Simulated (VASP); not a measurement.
# HfN (CsCl type) (Pm-3m) in VASP: relaxation of cell and atoms with PBE

Aim: the relaxation of cell and atoms of HfN (CsCl type) with PBE.

Program: VASP 6.6.1. These are calculated values, not measurements. Logs are shortened: lines on timing, memory, paths and dates and some standing lists are left out, and cuts for length are marked.

### Step 1. The cell of the first run

It takes space group Pm-3m (No. 221, cubic). Conventional cell: a = 2.825 Å, b = 2.825 Å, c = 2.825 Å, α = 90.00°, β = 90.00°, γ = 90.00°. Within 3.2 Å of Hf (site symmetry m-3m) lie 8 N at 2.45 Å and 6 Hf at 2.83 Å. Within 3.2 Å of N (site symmetry m-3m) lie 8 Hf at 2.45 Å and 6 N at 2.83 Å.

### Step 2. Relaxation of cell and atoms, PBE, target pressure 0.0059 GPa, at which the enthalpy is minimised

INCAR reads:

```
SYSTEM = HfN
ALGO = Normal
EDIFF = 1E-7
EDIFFG = -0.005
ENCUT = 600
GGA = PE
IBRION = 2
ISIF = 3
ISMEAR = -1
LASPH = .True.
LCHARG = .False.
LREAL = .False.
LWAVE = .False.
NELM = 100
NSW = 32
PREC = Accurate
PSTRESS = 0.059
SIGMA = 0.05
```

KPOINTS reads:

```
k-points
0
Gamma
  13 13 13
  0 0 0
```

POSCAR reads:

```
HfN
1.0
    2.8252446148      0.0000000000      0.0000000000
    0.0000000000      2.8252446148      0.0000000000
    0.0000000000      0.0000000000      2.8252446148
Hf N
1 1
Direct
    0.0000000000      0.0000000000      0.0000000000
    0.5000000000      0.5000000000      0.5000000000
```

Potentials or basis: VASP PAW PBE potentials, release 64 (Hf_pv, N).

Run with:

```
> cat potpaw_PBE.64/Hf_pv/POTCAR potpaw_PBE.64/N/POTCAR > POTCAR
> mpirun -np 1 vasp_std > vasp.out
```

OUTCAR:

```text
SYSTEM = HfN
   EDIFF = 1E-7
   EDIFFG = -0.005
   ENCUT = 600
   GGA = PE
   IBRION = 2
   ISIF = 3
   ISMEAR = -1
   LASPH = .True.
   LREAL = .False.
   NELM = 100
   NSW = 32
   PREC = Accurate
   PSTRESS = 0.059

 ion  position               nearest neighbor table
   1  0.000  0.000  0.000-   2 2.45   2 2.45   2 2.45   2 2.45   2 2.45   2 2.45   2 2.45   2 2.45

   2  0.500  0.500  0.500-   1 2.45   1 2.45   1 2.45   1 2.45   1 2.45   1 2.45   1 2.45   1 2.45

  LATTYP: Found a simple cubic cell.
 ALAT       =     2.8252446148

  Lattice vectors:

 A1 = (   2.8252446148,   0.0000000000,   0.0000000000)
 A2 = (   0.0000000000,   2.8252446148,   0.0000000000)
 A3 = (   0.0000000000,   0.0000000000,   2.8252446148)

Analysis of symmetry for initial positions (statically):
=====================================================================
 Subroutine PRICEL returns:
 Original cell was already a primitive cell.

 Routine SETGRP: Setting up the symmetry group for a
 simple cubic supercell.

 Subroutine GETGRP returns: Found 48 space group operations
 (whereof 48 operations were pure point group operations)
 out of a pool of 48 trial point group operations.

The static configuration has the point symmetry O_h .

Analysis of symmetry for dynamics (positions and initial velocities):
=====================================================================
 Subroutine PRICEL returns:
 Original cell was already a primitive cell.

 Routine SETGRP: Setting up the symmetry group for a
 simple cubic supercell.

 Subroutine GETGRP returns: Found 48 space group operations
 (whereof 48 operations were pure point group operations)
 out of a pool of 48 trial point group operations.

The dynamic configuration has the point symmetry O_h .

 Subroutine INISYM returns: Found 48 space group operations
 (whereof 48 operations are pure point group operations),
 and found     1 'primitive' translations

----------------------------------------------------------------------------------------

                                     Primitive cell

  volume of cell :      22.5511

  direct lattice vectors                    reciprocal lattice vectors
     2.825244615  0.000000000  0.000000000     0.353951652  0.000000000  0.000000000
     0.000000000  2.825244615  0.000000000     0.000000000  0.353951652  0.000000000
     0.000000000  0.000000000  2.825244615     0.000000000  0.000000000  0.353951652

  length of vectors
     2.825244615  2.825244615  2.825244615     0.353951652  0.353951652  0.353951652

  position of ions in fractional coordinates (direct lattice)
     0.000000000  0.000000000  0.000000000
     0.500000000  0.500000000  0.500000000

  ion indices of the primitive-cell ions
   primitive index   ion index
                 1           1
                 2           2

----------------------------------------------------------------------------------------

 KPOINTS: k-points

Automatic generation of k-mesh.
 Grid dimensions read from file:
 generate k-points for:   13   13   13

 Generating k-lattice:

  Cartesian coordinates                     Fractional coordinates (reciprocal lattice)
     0.027227050  0.000000000  0.000000000     0.076923077  0.000000000  0.000000000
     0.000000000  0.027227050  0.000000000     0.000000000  0.076923077  0.000000000
     0.000000000  0.000000000  0.027227050     0.000000000  0.000000000  0.076923077

  Length of vectors
     0.027227050  0.027227050  0.027227050

  Shift w.r.t. Gamma in fractional coordinates (k-lattice)
     0.000000000  0.000000000  0.000000000

 Subroutine IBZKPT returns following result:
 ===========================================

 Found     84 irreducible k-points:

 Following reciprocal coordinates:
            Coordinates               Weight
  0.000000  0.000000  0.000000      1.000000
  0.076923  0.000000  0.000000      6.000000
  0.153846  0.000000  0.000000      6.000000
  0.230769  0.000000  0.000000      6.000000
  0.307692  0.000000  0.000000      6.000000
  0.384615  0.000000  0.000000      6.000000
[... 16 lines left out ...]
  0.307692  0.307692  0.000000     12.000000
  0.384615  0.307692  0.000000     24.000000
 [... further k-points ...]
   k-points           NKPTS =     84   k-points in BZ     NKDIM =     84   number of bands    NBANDS=     11
   number of dos      NEDOS =    301   number of ions     NIONS =      2
   total plane-waves  NPLWV =  13824
   dimension x,y,z NGX =    24 NGY =   24 NGZ =   24
   dimension x,y,z NGXF=    48 NGYF=   48 NGZF=   48
   ions per type =               1   1
   NGX,Y,Z   is equivalent  to a cutoff of  14.12, 14.12, 14.12 a.u.
   NGXF,Y,Z  is equivalent  to a cutoff of  28.24, 28.24, 28.24 a.u.
 SYSTEM =  HfN
   PREC   = accura    normal or accurate (medium, high low for compatibility)
   ISTART =      0    job   : 0-new  1-cont  2-samecut
   ICHARG =      2    charge: 1-file 2-atom 10-const
   ISPIN  =      1    spin polarized calculation?
   LNONCOLLINEAR =      F non collinear calculations
   LSORBIT =      F    spin-orbit coupling
   LASPH  =      T    aspherical Exc in radial PAW
   ENCUT  =  600.0 eV  44.10 Ry    6.64 a.u.   5.64  5.64  5.64*2*pi/ulx,y,z
   NELM   =    100;   NELMIN=  2; NELMDL= -5     # of ELM steps
   EDIFF  = 0.1E-06   stopping-criterion for ELM
   LREAL  =      F    real-space projection
   EDIFFG = -.5E-02   stopping-criterion for IOM
   NSW    =     32    number of steps for IOM
   IBRION =      2    ionic relax: 0-MD 1-quasi-New 2-CG
   NFREE  =      1    steps in history (QN), initial steepest desc. (CG)
   ISIF   =      3    stress and relaxation
   ISYM   =      2    0-nonsym 1-usesym 2-fastsym
   POTIM  = 0.5000    time-step for ionic-motion
   TEBEG  =    0.0;   TEEND  =   0.0 temperature during run
   PSTRESS=    0.1 pullay stress
   NELECT =      15.0000    total number of electrons
   NUPDOWN=      -1.0000    fix difference up-down
   EMIN   =  10.00;   EMAX   =-10.00  energy-range for DOS
   EFERMI =   0.00;   METHOD = LEGACY
   ISMEAR =    -1;   SIGMA  =   0.05  broadening in eV -4-tet -1-fermi 0-gaus
   EFERMI_NEDOS =   21; number of points for ismear=-14 and -15
   IALGO  =     38    algorithm
   IMIX   =      4    mixing-type and parameters
     AMIX     =   0.40;   BMIX     =  1.00
     AMIX_MAG =   1.60;   BMIX_MAG =  1.00
  volume/ion in A,a.u.               =      11.28        76.09
  Fermi-wavevector in a.u.,A,eV,Ry     =   1.429056  2.700524 27.785825  2.042201
  Thomas-Fermi vector in A             =   2.549051
   LORBIT       =      0    0 simple, 1 ext, 2 COOP (PROOUT), +10 PAW based schemes
   GGA     = PE    functional components
   LHFCALC =     F    Hartree Fock is set to
   AEXX    =    0.0000 exact exchange contribution
   IVDW    =     0    specifies the selected vdW correction
   LEPSILON=     F    determine dielectric tensor
   LRPA    =     F    only Hartree local field effects (RPA)
 conjugate gradient relaxation of ions
 non-spin polarized calculation
  energy-cutoff  :      600.00
  volume of cell :       22.55
 maximum number of plane-waves:       772
 NGX is ok and might be reduce to    24

--------------------------------------- Ionic step        1  -------------------------------------------

 number of electron      15.0000000 magnetization

 Free energy of the ion-electron system (eV)
  ---------------------------------------------------
  ext. energy  EPLUGINS =         0.00000000
  ---------------------------------------------------
  free energy    TOTEN  =       -19.77124789 eV

  energy without entropy =      -19.76035860  energy(sigma->0) =      -19.76580324

------------------------ aborting loop because EDIFF is reached ----------------------------------------

  FORCE on cell =-STRESS in cart. coord.  units (eV):
  Direction    XX          YY          ZZ          XY          YZ          ZX
  --------------------------------------------------------------------------------------
  -------------------------------------------------------------------------------------
  Total       -0.3798805     -0.3798805     -0.3798805     -0.0000000     -0.0000000      0.0000000
  in kB      -26.9891598    -26.9891598    -26.9891598     -0.0000000     -0.0000000      0.0000000
  external PRESSURE =     -27.0481598 kB  Pullay stress =       0.0590000 kB
[... 61 lines left out ...]
  enthalpy is  TOTEN    =       -19.7683733283 eV   P V=        0.0008077735

--------------------------------------- Ionic step        3  -------------------------------------------

 number of electron      15.0000002 magnetization

 Free energy of the ion-electron system (eV)
  ---------------------------------------------------
  ext. energy  EPLUGINS =         0.00000000
  ---------------------------------------------------
  free energy    TOTEN  =       -19.77347603 eV

  energy without entropy =      -19.76259335  energy(sigma->0) =      -19.76803469

 E-fermi :   7.4965     XC(G=0): -12.9915

 val. band max:        7.4929224167   @ k =   0.3077   0.3077   0.0000
 cond. band min:       7.5178394983   @ k =   0.4615   0.4615   0.1538
 fundamental gap:      0.0249170816
 Fermi energy:         7.4965168989

 k-point     1 :       0.0000    0.0000    0.0000
  band No.  band energies     occupation
      1     -22.6198      2.00000
      2     -22.6198      2.00000
      3     -22.6198      2.00000
      4      -8.6801      2.00000
      5       5.0788      2.00000
      6       5.0788      2.00000
      7       6.4316      2.00000
      8       6.4316      2.00000
      9       6.4316      2.00000
     10      10.9901      0.00000
     11      13.9585      0.00000
[... 309 lines left out ...]
 k-point    24 :       0.3846    0.3077    0.0000
  band No.  band energies     occupation
      1     -23.6722      2.00000
      2     -23.3811      2.00000
      3     -22.4218      2.00000
      4      -6.6498      2.00000
      5       1.9502      2.00000
      6       3.7586      2.00000
      7       5.9637      2.00000
      8       7.3602      1.87706
      9      11.2990      0.00000
     10      11.3751      0.00000
     11      12.9338      0.00000

 [... further k-points ...]
[... 5 lines left out ...]
  --------------------------------------------------------------------------------------
  -------------------------------------------------------------------------------------
  Total        0.0003292      0.0003292      0.0003292     -0.0000000     -0.0000000      0.0000000
  in kB        0.0236653      0.0236653      0.0236653     -0.0000000     -0.0000000      0.0000000
  external PRESSURE =      -0.0353347 kB  Pullay stress =       0.0590000 kB
[... 17 lines left out ...]
  FREE ENERGIE OF THE ION-ELECTRON SYSTEM (eV)
  ---------------------------------------------------
  free  energy   TOTEN  =       -19.7734760280 eV

  energy  without entropy=      -19.7625933501  energy(sigma->0) =      -19.76803469

  enthalpy is  TOTEN    =       -19.7726552054 eV   P V=        0.0008208226

 reached required accuracy - stopping structural energy minimisation
```

It took 19 s on 1 thread of Intel Xeon 6975P-C (Granite Rapids), shared host; peak memory 0.16 GiB.

What came out:

| Quantity | Value |
| --- | --- |
| Free energy | -19.7735 eV |
| Relaxed volume | 11.14 Å³/atom |
| Relaxed cell | a = 2.814 Å, b = 2.814 Å, c = 2.814 Å, α = 90.00°, β = 90.00°, γ = 90.00° |
| Space group after relaxing (to 0.1 Å) | Pm-3m (No. 221) |
| Energy change on relaxing (the run minimises the enthalpy) | -1.1 meV/atom |
| Ionic steps | 3 |
| Pressure after relaxing | 0.0 GPa |
| Band gap on the k mesh | zero (an odd number of electrons rules out a gap without spin polarisation) |

The path:
| step | energy change (eV) | largest force (eV/Å) | pressure (GPa) | volume (Å³) |
| --- | --- | --- | --- | --- |
| 1 | 0.0000 | 0.0000 | -2.70 | 22.55 |
| 2 | 0.0021 | 0.0000 | 3.95 | 21.94 |
| 3 | -0.0022 | 0.0000 | 0.00 | 22.29 |

Final structure:
```
Hf N
1.0
     2.81429    0.00000    0.00000
     0.00000    2.81429    0.00000
     0.00000    0.00000    2.81429
Hf N
1 1
Cartesian
  0.0000 0.0000 0.0000
  1.4071 1.4071 1.4071
```

Levels at points of the mesh, in eV from the Fermi level:
| k point | band 5 | band 6 | band 7 | band 8 | band 9 | band 10 | band 11 |
| --- | --- | --- | --- | --- | --- | --- | --- |
| (0.00, 0.00, 0.00) | -2.42 | -2.42 | -1.06 | -1.06 | -1.06 | 3.49 | 6.46 |

Caveat: the cell is relaxed towards a set pressure, so the run minimises the enthalpy, not the energy; spin-orbit coupling is left out, which moves the levels of the heavy elements; an odd number of electrons without spin polarisation forces a metal; a magnetic or distorted state may lie lower.

The gap in the log of VASP goes by the Fermi energy; the results here count the filled bands.